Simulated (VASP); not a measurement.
# Ga16HN16 (a cell with a defect) in VASP: electric field gradients with PBE

Aim: the electric field gradients of Ga16HN16 (a cell with a defect) with PBE.

Everything below comes from runs of VASP 6.6.1. Logs are shortened: lines on timing, memory, paths and dates and some standing lists are left out, and cuts for length are marked.

### Step 1. The cell of the first run

The cell holds a defect, 33 atoms: a = 6.437 Å, b = 6.437 Å, c = 10.487 Å, α = 90.00°, β = 90.00°, γ = 120.00°.

### Step 2. Electric field gradients, PBE, collinear spin

Input file INCAR:

```
ALGO = Normal
EDIFF = 1E-8
ENCUT = 520
GGA = PE
GGA_COMPAT = F
ISIF = 2
ISMEAR = -1
ISPIN = 2
ISYM = -1
KPAR = 1
LASPH = T
LCHARG = F
LEFG = T
LORBIT = 11
LREAL = Auto
LWAVE = F
MAGMOM = 0 0 0 0 0.01 0 0 0 0 0 0 0 0 0 0 0 0 0.06 0.05 0 0.02 0.06 0.01 0 0 0 0.06 0.01 0 0.06 0.05 0 0.5
NBANDS = 170
NELM = 200
NUPDOWN = 1.0
PREC = Accurate
SIGMA = 0.01
```

Input file KPOINTS:

```
explicit points
4
Reciprocal
  0.25000000   0.25000000   0.25000000 2
  0.25000000   0.25000000   0.75000000 2
  0.25000000   0.75000000   0.25000000 2
  0.25000000   0.75000000   0.75000000 2
```

Input file POSCAR:

```
Ga16HN16
1.0
    6.4372426918      0.0000000000      0.0000000000
   -3.2186213459      5.5748157015      0.0000000000
    0.0000000000      0.0000000000     10.4870679887
Ga N H
16 16 1
Direct
    0.3329707612      0.1663977791      0.2500366907
    0.1640744659      0.3346885695      0.4997536767
    0.3337287321      0.1661088416      0.7479688514
    0.1636909233      0.3324909173      0.9992609258
    0.3323787852      0.6665596596      0.2518545066
    0.1641642017      0.8347925358      0.4996670126
    0.3330565322      0.6658403164      0.7499592256
    0.1633041576      0.8355852018      0.9987574590
    0.8322509466      0.1665126572      0.2502782767
    0.6641071713      0.3347812501      0.4990098747
    0.8327702507      0.1661442154      0.7483042860
    0.6645673624      0.3343003523      0.9988462913
    0.8323665510      0.6657538706      0.2500523379
    0.6642990341      0.8348930709      0.4997682415
    0.8327586865      0.6650785263      0.7479597161
    0.6665997578      0.8353292764      0.9992310889
    0.3310466122      0.1678151847      0.4384615512
    0.1671961731      0.3366288361      0.1906187308
    0.3355360604      0.1695728273      0.9355342175
    0.1662785953      0.3331405703      0.6881340637
    0.3312323521      0.6678344419      0.4395929752
    0.1670066421      0.8319214825      0.1899736542
    0.3315927835      0.6675324380      0.9390100568
    0.1663288601      0.8327325429      0.6879700662
    0.8311328941      0.1678833603      0.4386586624
    0.6656500637      0.3332873644      0.1880806556
    0.8297771385      0.1693772821      0.9362019620
    0.6661969490      0.3327716042      0.6867602330
    0.8312350011      0.6679800168      0.4384859197
    0.6624431177      0.8318171866      0.1906175449
    0.8294272099      0.6634278894      0.9355145180
    0.6659447436      0.8327659405      0.6881572112
   -0.0013115166      0.0002787668      0.0784667436
```

Potentials or basis: VASP PAW PBE potentials, release 64 (Ga_d, N, H).

Run with:

```console
cat potpaw_PBE.64/Ga_d/POTCAR potpaw_PBE.64/N/POTCAR potpaw_PBE.64/H/POTCAR > POTCAR
mpirun -np 8 vasp_std > vasp.out
```

OUTCAR:

```text
EDIFF = 1E-8
   ENCUT = 520
   GGA = PE
   ISIF = 2
   ISMEAR = -1
   ISPIN = 2
   ISYM = -1
   LASPH = T
   LORBIT = 11
   LREAL = Auto
   NELM = 200
   NUPDOWN = 1.0
   PREC = Accurate

 ion  position               nearest neighbor table
   1  0.333  0.166  0.250-  26 1.97  22 1.97  18 1.97  17 1.98
   2  0.164  0.335  0.500-  21 1.96  25 1.96  17 1.97  20 1.98
   3  0.334  0.166  0.748-  28 1.96  24 1.96  19 1.97  20 1.97
   4  0.164  0.332  0.999-  23 1.97  27 1.98  19 1.98  18 2.01
   5  0.332  0.667  0.252-  18 1.95  30 1.95  22 1.95  21 1.97
   6  0.164  0.835  0.500-  29 1.96  17 1.96  21 1.97  24 1.97
[... 24 lines left out ...]
  31  0.829  0.663  0.936-  12 1.95  15 1.97   8 1.98  16 1.98
  32  0.666  0.833  0.688-  11 1.96   7 1.97  15 1.97  14 1.98
  33  0.999  0.000  0.078-

IMPORTANT INFORMATION: All symmetrisations will be switched off!
NOSYMM: (Re-)initialisation of all symmetry stuff for point group C_1.

----------------------------------------------------------------------------------------

                                     Primitive cell

  volume of cell :     376.3436

  direct lattice vectors                    reciprocal lattice vectors
     6.437242692  0.000000000  0.000000000     0.155346015  0.089689064  0.000000000
    -3.218621346  5.574815702  0.000000000     0.000000000  0.179378127  0.000000000
     0.000000000  0.000000000 10.487067989     0.000000000  0.000000000  0.095355537

  length of vectors
     6.437242692  6.437242692 10.487067989     0.179378127  0.179378127  0.095355537

  position of ions in fractional coordinates (direct lattice)
     0.332970761  0.166397779  0.250036691
     0.164074466  0.334688570  0.499753677
     0.333728732  0.166108842  0.747968851
     0.163690923  0.332490917  0.999260926
     0.332378785  0.666559660  0.251854507
     0.164164202  0.834792536  0.499667013
[... 25 lines left out ...]
     0.665944744  0.832765941  0.688157211
     0.998688483  0.000278767  0.078466744

  ion indices of the primitive-cell ions
   primitive index   ion index
                 1           1
                 2           2
                 3           3
                 4           4
                 5           5
                 6           6
[... 25 lines left out ...]
                32          32
                33          33

----------------------------------------------------------------------------------------

 KPOINTS: explicit points

Read explicit list of k-points.

 Found      4 k-points:

 Following reciprocal coordinates:
            Coordinates               Weight
  0.250000  0.250000  0.250000      0.250000
  0.250000  0.250000  0.750000      0.250000
  0.250000  0.750000  0.250000      0.250000
  0.250000  0.750000  0.750000      0.250000
   k-points           NKPTS =      4   k-points in BZ     NKDIM =      4   number of bands    NBANDS=    176
   number of dos      NEDOS =    301   number of ions     NIONS =     33
   total plane-waves  NPLWV = 184320
   dimension x,y,z NGX =    48 NGY =   48 NGZ =   80
   dimension x,y,z NGXF=    96 NGYF=   96 NGZF=  160
   ions per type =              16  16   1
   NGX,Y,Z   is equivalent  to a cutoff of  12.40, 12.40, 12.68 a.u.
   NGXF,Y,Z  is equivalent  to a cutoff of  24.79, 24.79, 25.36 a.u.
 SYSTEM =  unknown system
   PREC   = accura    normal or accurate (medium, high low for compatibility)
   ISTART =      0    job   : 0-new  1-cont  2-samecut
   ICHARG =      2    charge: 1-file 2-atom 10-const
   ISPIN  =      2    spin polarized calculation?
   LNONCOLLINEAR =      F non collinear calculations
   LSORBIT =      F    spin-orbit coupling
   LASPH  =      T    aspherical Exc in radial PAW
   ENCUT  =  520.0 eV  38.22 Ry    6.18 a.u.  11.97 11.97 19.50*2*pi/ulx,y,z
   NELM   =    200;   NELMIN=  2; NELMDL= -5     # of ELM steps
   EDIFF  = 0.1E-07   stopping-criterion for ELM
   LREAL  =      T    real-space projection
   EDIFFG = 0.1E-06   stopping-criterion for IOM
   NSW    =      0    number of steps for IOM
   IBRION =     -1    ionic relax: 0-MD 1-quasi-New 2-CG
   NFREE  =      0    steps in history (QN), initial steepest desc. (CG)
   ISIF   =      2    stress and relaxation
   ISYM   =     -1    0-nonsym 1-usesym 2-fastsym
   POTIM  = 0.5000    time-step for ionic-motion
   TEBEG  =    0.0;   TEEND  =   0.0 temperature during run
   PSTRESS=    0.0 pullay stress
   NELECT =     289.0000    total number of electrons
[... 22 lines left out ...]
 maximum number of plane-waves:     10144
 NGX is ok and might be reduce to    48
   NGX = 23   NGY = 23   NGZ = 39

 number of electron     288.9999851 magnetization       0.9999998

 Free energy of the ion-electron system (eV)
  ---------------------------------------------------
  ext. energy  EPLUGINS =         0.00000000
  ---------------------------------------------------
  free energy    TOTEN  =      -195.34105652 eV

  energy without entropy =     -195.34105652  energy(sigma->0) =     -195.34105652

 E-fermi :   5.1065     XC(G=0): -11.5620

 val. band max:        5.5008655458   @ k =   0.2500   0.2500   0.7500
 cond. band min:       6.4385091421   @ k =   0.2500   0.7500   0.2500
 fundamental gap:      0.9376435963
 Fermi energy:         5.7318304191

 spin component 1

 k-point     1 :       0.2500    0.2500    0.2500
  band No.  band energies     occupation
      1     -10.3320      1.00000
      2     -10.1165      1.00000
      3     -10.0426      1.00000
      4     -10.0346      1.00000
      5      -9.9129      1.00000
      6      -9.9042      1.00000
[... 625 lines left out ...]
    155      10.2077      0.00000
    156      10.3906      0.00000
 Fermi energy:         5.1064632586

 spin component 2

 k-point     1 :       0.2500    0.2500    0.2500
  band No.  band energies     occupation
      1     -10.2983      1.00000
      2     -10.0824      1.00000
      3     -10.0180      1.00000
      4     -10.0119      1.00000
      5      -9.8867      1.00000
      6      -9.8801      1.00000
[... 625 lines left out ...]
    155      10.2307      0.00000
    156      10.4078      0.00000
 [bands above 156 left out]

------------------------ aborting loop because EDIFF is reached ----------------------------------------

  FORCE on cell =-STRESS in cart. coord.  units (eV):
  Direction    XX          YY          ZZ          XY          YZ          ZX
  --------------------------------------------------------------------------------------
  -------------------------------------------------------------------------------------
  Total        2.0554228      3.3822059      3.2193589      1.1273362      0.0373808     -0.0012119
  in kB        8.7503872     14.3987951     13.7055191      4.7993185      0.1591381     -0.0051594
  external PRESSURE =      12.2849005 kB  Pullay stress =       0.0000000 kB

 VOLUME and BASIS-vectors are now :
 -----------------------------------------------------------------------------
  energy-cutoff  :      520.00
  volume of cell :      376.34
      direct lattice vectors                 reciprocal lattice vectors
     6.437242692  0.000000000  0.000000000     0.155346015  0.089689064  0.000000000
    -3.218621346  5.574815702  0.000000000     0.000000000  0.179378127  0.000000000
     0.000000000  0.000000000 10.487067989     0.000000000  0.000000000  0.095355537

 POSITION                                       TOTAL-FORCE (eV/Angst)
 -----------------------------------------------------------------------------------
      1.60784      0.92764      2.62215        -0.063312      0.058422      0.057299
     -0.02105      1.86583      5.24095         0.061474     -0.033200      0.056431
      1.61365      0.92603      7.84400        -0.053301      0.047103      0.060702
     -0.01644      1.85358     10.47932         0.058984     -0.028691      0.062860
     -0.00580      3.71595      2.64122        -0.034146      0.021181      0.036803
     -1.63012      4.65381      5.24004         0.058250     -0.028497      0.058312
[... 25 lines left out ...]
      1.60649      4.64252      7.21675        -0.005469      0.000398     -0.058627
      6.42790      0.00155      0.82289         0.001482     -0.000738      0.021492
 -----------------------------------------------------------------------------------
    total drift:                               -0.003308     -0.001127     -0.007341

  FREE ENERGIE OF THE ION-ELECTRON SYSTEM (eV)
  ---------------------------------------------------
  free  energy   TOTEN  =      -195.3410565182 eV

  energy  without entropy=     -195.3410565182  energy(sigma->0) =     -195.34105652

 Electric field gradients (V/A^2)
---------------------------------------------------------------------
 ion       V_xx      V_yy      V_zz      V_xy      V_xz      V_yz
---------------------------------------------------------------------
   1       0.215    -5.066     4.850    -3.030     3.232     1.174
   2       0.082    -4.941     4.859    -3.825    -0.523    -0.238
   3      -0.407    -4.405     4.812    -4.119    -0.409    -0.865
   4      -1.508   -12.763    14.271    -3.878     0.070     2.525
   5      -0.706    -6.135     6.841    -4.396     0.067    -0.192
   6      -0.714    -4.065     4.779    -3.167    -0.992     0.471
[... 25 lines left out ...]
  32       1.345    -0.736    -0.609    -2.033    -0.631    -0.479
  33       0.812     0.710    -1.522    -0.087    -0.085     0.054
---------------------------------------------------------------------

 Electric field gradients after diagonalization (V/A^2)
 (convention: |V_zz| > |V_xx| > |V_yy|)
----------------------------------------------------------------------
 ion       V_xx      V_yy      V_zz     asymmetry (V_yy - V_xx)/ V_zz
----------------------------------------------------------------------
   1       6.522     0.444    -6.966       0.872
   2       4.920     2.103    -7.023       0.401
   3       4.893     2.168    -7.061       0.386
   4     -14.178    -0.332    14.510       0.954
   5       6.846     1.742    -8.588       0.594
   6       5.087     0.886    -5.973       0.703
[... 25 lines left out ...]
  32      -2.303    -0.311     2.615       0.762
  33       0.866     0.660    -1.526       0.135
----------------------------------------------------------------------

           NMR quadrupolar parameters

 Cq : quadrupolar parameter    Cq=e*Q*V_zz/h
 eta: asymmetry parameters     (V_yy - V_xx)/ V_zz
 Q  : nuclear electric quadrupole moment in mb (millibarn)
----------------------------------------------------------------------
 ion       Cq(MHz)       eta       Q (mb)
----------------------------------------------------------------------
   1      -0.017       0.872       1.000
   2      -0.017       0.401       1.000
   3      -0.017       0.386       1.000
   4       0.035       0.954       1.000
   5      -0.021       0.594       1.000
   6      -0.014       0.703       1.000
[... 25 lines left out ...]
  32       0.006       0.762       1.000
  33      -0.004       0.135       1.000
----------------------------------------------------------------------

 total charge

# of ion       s       p       d       tot
------------------------------------------
    1        0.783   0.860  10.161  11.804
    2        0.784   0.865  10.164  11.812
    3        0.784   0.868  10.166  11.819
    4        0.775   0.848  10.162  11.784
    5        0.793   0.882  10.171  11.846
    6        0.784   0.865  10.164  11.813
[... 25 lines left out ...]
   32        1.226   2.500   0.000   3.726
   33        0.469   0.012   0.000   0.481
--------------------------------------------------
tot         32.643  53.752 162.625 249.019

 magnetization (x)

# of ion       s       p       d       tot
------------------------------------------
    1        0.000  -0.001   0.000  -0.000
    2       -0.000   0.000   0.000   0.001
    3        0.000   0.001   0.001   0.003
    4       -0.003  -0.005   0.013   0.005
    5        0.009   0.027   0.006   0.041
    6       -0.000   0.001   0.000   0.001
[... 25 lines left out ...]
   32        0.000   0.001   0.000   0.001
   33        0.273   0.002   0.000   0.275
--------------------------------------------------
tot          0.303   0.323   0.055   0.680
```

It took 8.1 min on 8 MPI ranks of AMD EPYC 7R43 (Zen 3), shared host; peak memory 0.2 GiB.

What came out:

* Free energy: -195.3411 eV
* Pressure: 1.2 GPa
* Largest force: 0.116 eV/Å
* Net moment: 1.00 μB per cell
* Site moments: Ga -0.00, +0.00, +0.01, +0.04 (each value once); N +0.00, +0.05, +0.02, +0.01, -0.00 (each value once); H +0.28 μB
* Largest electric field gradient by atom: Ga -7.0, -7.1, +14.5, -8.6, -6.0, +15.6, -7.5, -5.7, -6.6, +9.4, -7.2, +14.7 (each value once); N +2.6, -3.5, -3.7, +2.7, +4.9, +2.8, +3.0, -2.2, -1.5, +2.9, -3.6 (each value once); H -1.5 V/Å²
* Valence electrons inside the program's atomic spheres: Ga 11.80, 11.81, 11.82, 11.78, 11.85, 11.79, 11.83 (each value once); N 3.73, 3.72 (each value once); H 0.48

Forces in eV/Å, atoms in the order of the input:
```
Ga  -0.063  0.058  0.057
Ga   0.061 -0.033  0.056
Ga  -0.053  0.047  0.061
Ga   0.059 -0.029  0.063
Ga  -0.034  0.021  0.037
Ga   0.058 -0.028  0.058
Ga  -0.049  0.036  0.060
Ga   0.054 -0.025  0.057
Ga  -0.041  0.037  0.036
Ga   0.062 -0.029  0.057
Ga  -0.056  0.038  0.064
Ga   0.042 -0.018  0.032
Ga  -0.074  0.039  0.058
Ga   0.063 -0.032  0.058
Ga  -0.062  0.035  0.059
Ga   0.054 -0.031  0.063
N    0.001 -0.008 -0.054
N    0.001 -0.067 -0.095
N   -0.006 -0.008 -0.021
N   -0.009 -0.007 -0.057
N   -0.011  0.003 -0.013
N   -0.018  0.005 -0.038
N   -0.010  0.002 -0.058
N   -0.009 -0.005 -0.041
N    0.004 -0.006 -0.067
N    0.000 -0.008 -0.056
N   -0.011 -0.001 -0.092
N   -0.004 -0.004 -0.076
N    0.002 -0.006 -0.056
N    0.051  0.020 -0.096
N    0.002  0.003 -0.019
N   -0.005  0.000 -0.059
H    0.001 -0.001  0.021
```

Stress tensor (GPa, compression positive):
```
0.88 0.48 0.00
0.48 1.44 0.02
0.00 0.02 1.37
```

Electric field gradients, principal values (V/Å²):
```
 atom   least   middle  greatest (by size)
 1 Ga   0.444    6.522              -6.966
 2 Ga   2.103    4.920              -7.023
 3 Ga   2.168    4.893              -7.061
 4 Ga  -0.332  -14.178              14.510
 5 Ga   1.742    6.846              -8.588
 6 Ga   0.886    5.087              -5.973
 7 Ga   1.638    5.409              -7.047
 8 Ga  -7.292   -8.269              15.561
 9 Ga   0.603    6.918              -7.522
10 Ga   1.984    3.728              -5.712
11 Ga   0.756    5.853              -6.610
12 Ga  -0.795   -8.563               9.358
13 Ga   0.575    6.589              -7.164
14 Ga   2.085    4.931              -7.016
15 Ga   2.260    4.830              -7.090
16 Ga  -0.407  -14.259              14.666
 17 N  -0.493   -2.113               2.606
 18 N   0.241    3.271              -3.512
 19 N   0.729    2.986              -3.714
 20 N  -0.300   -2.314               2.613
 21 N  -0.807   -1.875               2.682
 22 N  -1.773   -3.175               4.948
 23 N  -0.504   -2.328               2.832
 24 N  -1.214   -1.787               3.001
 25 N  -0.852   -1.903               2.755
 26 N   0.097    2.142              -2.239
 27 N   0.255    1.275              -1.530
 28 N  -1.127   -1.757               2.884
 29 N  -0.456   -2.145               2.601
 30 N   0.271    3.284              -3.555
 31 N   0.713    2.998              -3.711
 32 N  -0.311   -2.303               2.615
 33 H   0.660    0.866              -1.526
```

Caveat: without QUAD_EFG the Cq values of the log hold for a quadrupole moment of 1 mb, not for the nuclei; the total moment is fixed, so each spin has its own Fermi level and the state may be an excited one.
